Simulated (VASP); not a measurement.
# BaCu in VASP: notebook

BaCu is run at these levels: PBE+D3(BJ); tasks: single point.

All numbers are computed with VASP 6.6.1; they aren't measurements. Logs are shortened: lines on timing, memory, paths and dates and some standing lists are left out, and cuts for length are marked.

## 1. The cell of the first run

The cell holds a slab with vacuum, 4 atoms: a = 4.356 Å, b = 4.356 Å, c = 24.257 Å, α = 90.00°, β = 90.00°, γ = 120.00°.

## 2. Single point, PBE+D3(BJ)

The input, INCAR:

```
ALGO = Normal
DIPOL = 0.5 0.5 0.500
EDIFF = 1E-6
ENCUT = 520
GGA = PE
GGA_COMPAT = False
IDIPOL = 3
ISIF = 2
ISMEAR = 0
IVDW = 12
LASPH = True
LCHARG = False
LDIPOL = True
LREAL = False
LWAVE = False
NBANDS = 29
NELM = 120
NELMDL = -8
PREC = Accurate
SIGMA = 0.05
```

The input, KPOINTS:

```
k-points
0
Gamma
  9 9 1
```

The input, POSCAR:

```
BaCu
1.0
    4.3564897878     -0.0000000028      0.0000000000
   -2.1782448914      3.7728308290      0.0000000000
    0.0000000000      0.0000000000     24.2566193895
Ba Cu
2 2
Direct
    0.6666666667      0.3333333333      0.4131195935
    0.6666666667      0.3333333333      0.5868804051
    0.3333333333      0.6666666667      0.5000000007
    0.0000000000      0.0000000000      0.5000000007
```

Potentials or basis: VASP PAW PBE potentials, release 64 (Ba_sv, Cu).

Run with:

```
$ cat potpaw_PBE.64/Ba_sv/POTCAR potpaw_PBE.64/Cu/POTCAR > POTCAR
$ mpirun -np 1 vasp_std > vasp.out
```

OUTCAR:

```text
EDIFF = 1E-6
   ENCUT = 520
   GGA = PE
   ISIF = 2
   ISMEAR = 0
   IVDW = 12
   LASPH = True
   LREAL = False
   NELM = 120
   NELMDL = -8
   PREC = Accurate
 IVDW          = 12

 ion  position               nearest neighbor table
   1  0.667  0.333  0.413-   4 3.28   3 3.28   3 3.28   4 3.28   4 3.28   3 3.28   2 4.21
   2  0.667  0.333  0.587-   4 3.28   3 3.28   3 3.28   4 3.28   4 3.28   3 3.28   1 4.21
   3  0.333  0.667  0.500-   4 2.52   4 2.52   4 2.52   2 3.28   2 3.28   2 3.28   1 3.28   1 3.28
                             1 3.28
   4  0.000  0.000  0.500-   3 2.52   3 2.52   3 2.52   2 3.28   2 3.28   2 3.28   1 3.28   1 3.28
                             1 3.28

  LATTYP: Found a hexagonal cell.
 ALAT       =     4.3564897878
 C/A-ratio  =     5.5679275222

  Lattice vectors:

 A1 = (   4.3564897878,  -0.0000000028,   0.0000000000)
 A2 = (  -2.1782448914,   3.7728308290,   0.0000000000)
 A3 = (   0.0000000000,   0.0000000000,  24.2566193895)

Analysis of symmetry for initial positions (statically):
=====================================================================
 Subroutine PRICEL returns:
 Original cell was already a primitive cell.

 Routine SETGRP: Setting up the symmetry group for a
 hexagonal supercell.

 Subroutine GETGRP returns: Found 24 space group operations
 (whereof 12 operations were pure point group operations)
 out of a pool of 24 trial point group operations.

The static configuration has the point symmetry D_3h.
 The point group associated with its full space group is D_6h.

Analysis of symmetry for dynamics (positions and initial velocities):
=====================================================================
 Subroutine PRICEL returns:
 Original cell was already a primitive cell.

 Routine SETGRP: Setting up the symmetry group for a
 hexagonal supercell.

 Subroutine GETGRP returns: Found 24 space group operations
 (whereof 12 operations were pure point group operations)
 out of a pool of 24 trial point group operations.

The dynamic configuration has the point symmetry D_3h.
 The point group associated with its full space group is D_6h.

 Subroutine INISYM returns: Found 24 space group operations
 (whereof 12 operations are pure point group operations),
 and found     1 'primitive' translations

----------------------------------------------------------------------------------------

                                     Primitive cell

  volume of cell :     398.6890

  direct lattice vectors                    reciprocal lattice vectors
     4.356489788 -0.000000003  0.000000000     0.229542602  0.132526483  0.000000000
    -2.178244891  3.772830829  0.000000000     0.000000000  0.265052966  0.000000000
     0.000000000  0.000000000 24.256619389     0.000000000  0.000000000  0.041225860

  length of vectors
     4.356489788  4.356489788 24.256619389     0.265052966  0.265052966  0.041225860

  position of ions in fractional coordinates (direct lattice)
     0.666666667  0.333333333  0.413119593
     0.666666667  0.333333333  0.586880405
     0.333333333  0.666666667  0.500000001
     0.000000000  0.000000000  0.500000001

  ion indices of the primitive-cell ions
   primitive index   ion index
                 1           1
                 2           2
                 3           3
                 4           4

----------------------------------------------------------------------------------------

 KPOINTS: k-points

Automatic generation of k-mesh.
 Grid dimensions read from file:
 generate k-points for:    9    9    1

 Generating k-lattice:

  Cartesian coordinates                     Fractional coordinates (reciprocal lattice)
     0.025504734  0.014725165  0.000000000     0.111111111 -0.000000000  0.000000000
     0.000000000  0.029450330  0.000000000    -0.000000000  0.111111111  0.000000000
     0.000000000  0.000000000  0.041225860     0.000000000  0.000000000  1.000000000

  Length of vectors
     0.029450330  0.029450330  0.041225860

  Shift w.r.t. Gamma in fractional coordinates (k-lattice)
     0.000000000  0.000000000  0.000000000

 Subroutine IBZKPT returns following result:
 ===========================================

 Found     12 irreducible k-points:

 Following reciprocal coordinates:
            Coordinates               Weight
  0.000000  0.000000  0.000000      1.000000
  0.111111 -0.000000  0.000000      6.000000
  0.222222 -0.000000  0.000000      6.000000
  0.333333  0.000000  0.000000      6.000000
  0.444444 -0.000000  0.000000      6.000000
  0.111111  0.111111  0.000000      6.000000
  0.222222  0.111111  0.000000     12.000000
  0.333333  0.111111  0.000000     12.000000
  0.444444  0.111111  0.000000      6.000000
  0.222222  0.222222  0.000000      6.000000
  0.333333  0.222222  0.000000     12.000000
  0.333333  0.333333  0.000000      2.000000
   k-points           NKPTS =     12   k-points in BZ     NKDIM =     12   number of bands    NBANDS=     29
   number of dos      NEDOS =    301   number of ions     NIONS =      4
   total plane-waves  NPLWV = 184320
   dimension x,y,z NGX =    32 NGY =   32 NGZ =  180
   dimension x,y,z NGXF=    64 NGYF=   64 NGZF=  360
   ions per type =               2   2
   NGX,Y,Z   is equivalent  to a cutoff of  12.21, 12.21, 12.34 a.u.
   NGXF,Y,Z  is equivalent  to a cutoff of  24.42, 24.42, 24.67 a.u.
 SYSTEM =  unknown system
   PREC   = accura    normal or accurate (medium, high low for compatibility)
   ISTART =      0    job   : 0-new  1-cont  2-samecut
   ICHARG =      2    charge: 1-file 2-atom 10-const
   ISPIN  =      1    spin polarized calculation?
   LNONCOLLINEAR =      F non collinear calculations
   LSORBIT =      F    spin-orbit coupling
   LASPH  =      T    aspherical Exc in radial PAW
   ENCUT  =  520.0 eV  38.22 Ry    6.18 a.u.   8.10  8.10 45.10*2*pi/ulx,y,z
   NELM   =    120;   NELMIN=  2; NELMDL= -8     # of ELM steps
   EDIFF  = 0.1E-05   stopping-criterion for ELM
   LREAL  =      F    real-space projection
   EDIFFG = 0.1E-04   stopping-criterion for IOM
   NSW    =      0    number of steps for IOM
   IBRION =     -1    ionic relax: 0-MD 1-quasi-New 2-CG
   NFREE  =      0    steps in history (QN), initial steepest desc. (CG)
   ISIF   =      2    stress and relaxation
   ISYM   =      2    0-nonsym 1-usesym 2-fastsym
   POTIM  = 0.5000    time-step for ionic-motion
   TEBEG  =    0.0;   TEEND  =   0.0 temperature during run
   PSTRESS=    0.0 pullay stress
   NELECT =      42.0000    total number of electrons
   NUPDOWN=      -1.0000    fix difference up-down
   EMIN   =  10.00;   EMAX   =-10.00  energy-range for DOS
   EFERMI =   0.00;   METHOD = LEGACY
   ISMEAR =     0;   SIGMA  =   0.05  broadening in eV -4-tet -1-fermi 0-gaus
   EFERMI_NEDOS =   21; number of points for ismear=-14 and -15
   IALGO  =     38    algorithm
   IMIX   =      4    mixing-type and parameters
     AMIX     =   0.40;   BMIX     =  1.00
     AMIX_MAG =   1.60;   BMIX_MAG =  1.00
  volume/ion in A,a.u.               =      99.67       672.62
  Fermi-wavevector in a.u.,A,eV,Ry     =   0.773179  1.461096  8.133633  0.597805
  Thomas-Fermi vector in A             =   1.874968
   LORBIT       =      0    0 simple, 1 ext, 2 COOP (PROOUT), +10 PAW based schemes
   GGA     = PE    functional components
   LHFCALC =     F    Hartree Fock is set to
   AEXX    =    0.0000 exact exchange contribution
   IVDW    =    12    specifies the selected vdW correction
   LEPSILON=     F    determine dielectric tensor
   LRPA    =     F    only Hartree local field effects (RPA)
 non-spin polarized calculation
 Gauss-broadening in eV      SIGMA  =   0.05
  energy-cutoff  :      520.00
  volume of cell :      398.69
 maximum number of plane-waves:     10764
   NGX = 17   NGY = 17   NGZ = 91

 dipolmoment           0.000000      0.000000     -0.000000 electrons x Angstroem

 number of electron      42.0000003 magnetization

 dipolmoment           0.000000      0.000000      0.000000 electrons x Angstroem

 Free energy of the ion-electron system (eV)
  ---------------------------------------------------
  ext. energy  EPLUGINS =         0.00000000
  ---------------------------------------------------
  free energy    TOTEN  =       -11.05495177 eV

  energy without entropy =      -11.05456842  energy(sigma->0) =      -11.05476009

 E-fermi :  -0.6207     XC(G=0):  -3.5868

 val. band max:       -0.7080553482   @ k =   0.4444   0.1111   0.0000
 cond. band min:      -0.5326858148   @ k =   0.2222   0.1111   0.0000
 fundamental gap:      0.1753695334
 Fermi energy:        -0.6207291128

 k-point     1 :       0.0000    0.0000    0.0000
  band No.  band energies     occupation
      1     -29.1349      2.00000
      2     -29.1190      2.00000
      3     -14.6173      2.00000
      4     -14.3295      2.00000
      5     -14.1409      2.00000
      6     -14.1409      2.00000
[... 21 lines left out ...]
     28       1.8320      0.00000
     29       2.0206      0.00000

 k-point     2 :       0.1111   -0.0000    0.0000
  band No.  band energies     occupation
      1     -29.1302      2.00000
      2     -29.1145      2.00000
      3     -14.6039      2.00000
      4     -14.3218      2.00000
      5     -14.2044      2.00000
      6     -14.1754      2.00000
[... 21 lines left out ...]
     28       2.0177      0.00000
     29       2.0576      0.00000

 k-point     3 :       0.2222   -0.0000    0.0000
  band No.  band energies     occupation
      1     -29.1183      2.00000
      2     -29.1030      2.00000
      3     -14.5707      2.00000
      4     -14.3582      2.00000
      5     -14.3221      2.00000
      6     -14.3009      2.00000
[... 254 lines left out ...]
      5     -14.4842      2.00000
      6     -14.3814      2.00000
[... 21 lines left out ...]
     28       2.2939      0.00000
     29       2.3205      0.00000

 k-point    12 :       0.3333    0.3333    0.0000
  band No.  band energies     occupation
      1     -29.0894      2.00000
      2     -29.0754      2.00000
      3     -14.4968      2.00000
      4     -14.4968      2.00000
      5     -14.4777      2.00000
      6     -14.4527      2.00000
[... 21 lines left out ...]
     28       2.3533      0.00000
     29       2.7073      0.00000

------------------------ aborting loop because EDIFF is reached ----------------------------------------

 vacuum level on the upper side and lower side of the slab       (xc-potential included)        -0.170        -0.170

 Edisp (eV)   -0.93460

 E8    (eV) :    -0.4987

  FORCE on cell =-STRESS in cart. coord.  units (eV):
  Direction    XX          YY          ZZ          XY          YZ          ZX
  --------------------------------------------------------------------------------------
  -------------------------------------------------------------------------------------
  Total       0.33433     0.33433     0.44811     0.00000     0.00000    -0.00000
  in kB       1.34354     1.34354     1.80078     0.00000     0.00000    -0.00000
  external pressure =        1.50 kB  Pullay stress =        0.00 kB

 VOLUME and BASIS-vectors are now :
 -----------------------------------------------------------------------------
  energy-cutoff  :      520.00
  volume of cell :      398.69
      direct lattice vectors                 reciprocal lattice vectors
     4.356489788 -0.000000003  0.000000000     0.229542602  0.132526483  0.000000000
    -2.178244891  3.772830829  0.000000000     0.000000000  0.265052966  0.000000000
     0.000000000  0.000000000 24.256619389     0.000000000  0.000000000  0.041225860

 POSITION                                       TOTAL-FORCE (eV/Angst)
 -----------------------------------------------------------------------------------
      2.17824      1.25761     10.02088        -0.000000     -0.000000     -0.111850
      2.17824      1.25761     14.23573        -0.000000     -0.000000      0.111850
      0.00000      2.51522     12.12831        -0.000000     -0.000000      0.000000
      0.00000      0.00000     12.12831         0.000000      0.000000      0.000000
 -----------------------------------------------------------------------------------
    total drift:                               -0.000002      0.000001      0.000015

  FREE ENERGIE OF THE ION-ELECTRON SYSTEM (eV)
  ---------------------------------------------------
  free  energy   TOTEN  =       -11.9895552819 eV

  energy  without entropy=      -11.9891719372  energy(sigma->0) =      -11.98936361

 vacuum level on the upper side and lower side of the slab         1.825         1.825
```

It took 8.4 min on 1 thread of Intel Xeon 8259CL, shared host; peak memory 0.48 GiB.

Results:

- Free energy: -11.9896 eV
- Largest force: 0.112 eV/Å
- Dispersion energy per atom: -0.234 eV

Forces in eV/Å, atoms in the order of the input:
```
Ba   0.000  0.000 -0.112
Ba   0.000  0.000  0.112
Cu   0.000  0.000  0.000
Cu   0.000  0.000  0.000
```

Caveat: spin-orbit coupling is left out, which moves the levels of the heavy elements.

## 3. Single point, PBE+D3(BJ)

The input, INCAR:

```
SYSTEM = BaCu
  PREC = Accurate
  ENCUT = 520
  EDIFF = 1E-6
  ISMEAR = 0
  SIGMA = 0.05
  LREAL = .False.
  LASPH = .True.
  NELM = 120
  ALGO = Normal
  ISIF = 2
  LWAVE = .False.
  LCHARG = .False.
  LDIPOL = .True.
  IDIPOL = 3
  DIPOL = 0.5 0.5 0.500
  GGA = PE
  IVDW = 12
  NBANDS = 29
  GGA_COMPAT = .False.
  NELMDL = -8
```

The input, KPOINTS:

```
regular mesh
0
Gamma
  9 9 1
  0 0 0
```

The input, POSCAR:

```
BaCu
1.0
    4.3564897878     -0.0000000028      0.0000000000
   -2.1782448914      3.7728308290      0.0000000000
    0.0000000000      0.0000000000     24.2148498714
Ba Cu
2 2
Direct
    0.6666666667      0.3333333333      0.4129697294
    0.6666666667      0.3333333333      0.5870302706
    0.3333333333      0.6666666667      0.5000000014
    0.0000000000      0.0000000000      0.5000000014
```

Potentials or basis: VASP PAW PBE potentials, release 64 (Ba_sv, Cu).

Run with:

```
$ cat potpaw_PBE.64/Ba_sv/POTCAR potpaw_PBE.64/Cu/POTCAR > POTCAR
$ mpirun -np 1 vasp_std > vasp.out
```

Run time: 8.5 min. Hardware: 1 thread of Intel Xeon 8259CL, shared host; peak memory 0.49 GiB.

The run converged. Its results:

```yaml
Free_energy: -11.9896 eV
Largest_force: 0.112 eV/Å
Dispersion_energy_per_atom: -0.234 eV
```

Forces on the atoms (eV/Å):
```
Ba   0.000  0.000 -0.112
Ba   0.000  0.000  0.112
Cu   0.000  0.000  0.000
Cu   0.000  0.000  0.000
```

Levels at points of the mesh, in eV from the Fermi level:
```csv
k point,band 17,band 18,band 19,band 20,band 21,band 22,band 23,band 24,band 25,band 26
"(0.00, 0.00, 0.00)",-2.46,-2.41,-2.41,-2.04,-0.22,0.48,0.81,1.38,1.38,2.34
```

Caveat: spin-orbit coupling is left out, which moves the levels of the heavy elements.

## 4. Single point, PBE+D3(BJ)

This run uses another cell than the first one.

The input, INCAR:

```
  ALGO = Normal
  DIPOL = 0.5 0.5 0.500
  EDIFF = 1E-6
  ENCUT = 520
  GGA = PE
  GGA_COMPAT = F
  IDIPOL = 3
  ISIF = 2
  ISMEAR = 0
  IVDW = 12
  LASPH = T
  LCHARG = F
  LDIPOL = T
  LREAL = F
  LWAVE = F
  NBANDS = 29
  NELM = 120
  NELMDL = -8
  PREC = Accurate
  SIGMA = 0.05
```

The input, KPOINTS:

```
k-points
0
Gamma
  9 9 1
```

The input, POSCAR:

```
BaCu
1.0
    4.4348778900      0.0000000000      0.0000000000
   -2.2174389400      3.8407169200      0.0000000000
    0.0000000000      0.0000000000     24.2566193895
Ba Cu
2 2
Direct
    0.6666666700      0.3333333400      0.4122586021
    0.6666666700      0.3333333400      0.5877413979
    0.3333333300      0.6666666600      0.5000000000
    0.0000000000      0.0000000000      0.5000000000
```

Run with:

```
$ cat potpaw_PBE.64/Ba_sv/POTCAR potpaw_PBE.64/Cu/POTCAR > POTCAR
$ mpirun -np 1 vasp_std > vasp.out
```

Wall time 9.9 min (1 thread of Intel Xeon 8259CL, shared host); peak memory 0.58 GiB.

The run converged. Its results:

```yaml
Free_energy: -11.9800 eV
Largest_force: 0.089 eV/Å
Dispersion_energy_per_atom: -0.224 eV
```

Forces in eV/Å, atoms in the order of the input:
```
Ba   0.000  0.000  0.089
Ba   0.000  0.000 -0.089
Cu   0.000  0.000  0.000
Cu   0.000  0.000  0.000
```

Levels at points of the mesh, in eV from the Fermi level:
| k point | band 17 | band 18 | band 19 | band 20 | band 21 | band 22 | band 23 | band 24 | band 25 | band 26 |
| --- | --- | --- | --- | --- | --- | --- | --- | --- | --- | --- |
| (0.00, 0.00, 0.00) | -2.39 | -2.34 | -2.34 | -2.00 | -0.24 | 0.49 | 0.82 | 1.35 | 1.35 | 2.34 |

Caveat: spin-orbit coupling is left out, which moves the levels of the heavy elements.

## 5. Single point, PBE+D3(BJ)

The input, INCAR:

```
  ALGO = Normal
  DIPOL = 0.5 0.5 0.500
  EDIFF = 1E-6
  ENCUT = 520
  GGA = PE
  GGA_COMPAT = False
  IDIPOL = 3
  ISIF = 2
  ISMEAR = 0
  IVDW = 12
  LASPH = True
  LCHARG = False
  LDIPOL = True
  LREAL = False
  LWAVE = False
  NBANDS = 29
  NELM = 120
  NELMDL = -8
  PREC = Accurate
  SIGMA = 0.05
```

The input, KPOINTS:

```
k-points
0
Gamma
  24 24 1
```

The input, POSCAR:

```
BaCu
1.0
    4.3564897878     -0.0000000028      0.0000000000
   -2.1782448914      3.7728308290      0.0000000000
    0.0000000000      0.0000000000     24.2148498714
Ba Cu
2 2
Direct
    0.6666666667      0.3333333333      0.4129697294
    0.6666666667      0.3333333333      0.5870302706
    0.3333333333      0.6666666667      0.5000000014
    0.0000000000      0.0000000000      0.5000000014
```

Run with:

```
$ cat potpaw_PBE.64/Ba_sv/POTCAR potpaw_PBE.64/Cu/POTCAR > POTCAR
$ mpirun -np 1 vasp_std > vasp.out
```

Run time: 37 min. Hardware: 1 thread of Intel Xeon 8259CL, shared host; peak memory 0.88 GiB.

Results (log left out):

```yaml
Free_energy: -11.9794 eV
Largest_force: 0.089 eV/Å
Band_gap_on_the_k_mesh: zero (bands 21 and 22 overlap by 0.21 eV)
Dispersion_energy_per_atom: -0.234 eV
```

Forces in eV/Å, atoms in the order of the input:
```
Ba   0.000  0.000 -0.089
Ba   0.000  0.000  0.089
Cu   0.000  0.000  0.000
Cu   0.000  0.000  0.000
```

Levels at points of the mesh, in eV from the Fermi level:
```csv
k point,band 19,band 20,band 21,band 22,band 23,band 24
"(0.00, 0.00, 0.00)",-2.40,-2.03,-0.20,0.51,0.82,1.38
"(0.50, 0.00, 0.00)",-2.12,-1.67,-0.26,0.73,0.79,1.08
```

Caveat: spin-orbit coupling is left out, which moves the levels of the heavy elements.

## 6. Summary

```tsv
cell	k mesh	largest force (eV/Å)
a = 4.356, b = 4.356, c = 24.257 Å, angles 90.0, 90.0, 120.0°, 4 atoms, atomic positions A	9 × 9 × 1	0.11
a = 4.356, b = 4.356, c = 24.215 Å, angles 90.0, 90.0, 120.0°, 4 atoms, atomic positions A	9 × 9 × 1	0.11
a = 4.435, b = 4.435, c = 24.257 Å, angles 90.0, 90.0, 120.0°, 4 atoms, atomic positions B	9 × 9 × 1	0.09
a = 4.356, b = 4.356, c = 24.215 Å, angles 90.0, 90.0, 120.0°, 4 atoms, atomic positions A	24 × 24 × 1	0.09
```

Alike in all rows: task single point; level PBE+D3(BJ); potentials or basis VASP PAW PBE potentials, release 64 (Ba_sv, Cu); no spin polarisation; cutoff (eV) 520; smearing gaussian 0.05 eV.

Caveats: spin-orbit coupling is left out, which moves the levels of the heavy elements.

Absolute energies hang on the potentials; compare differences alone.
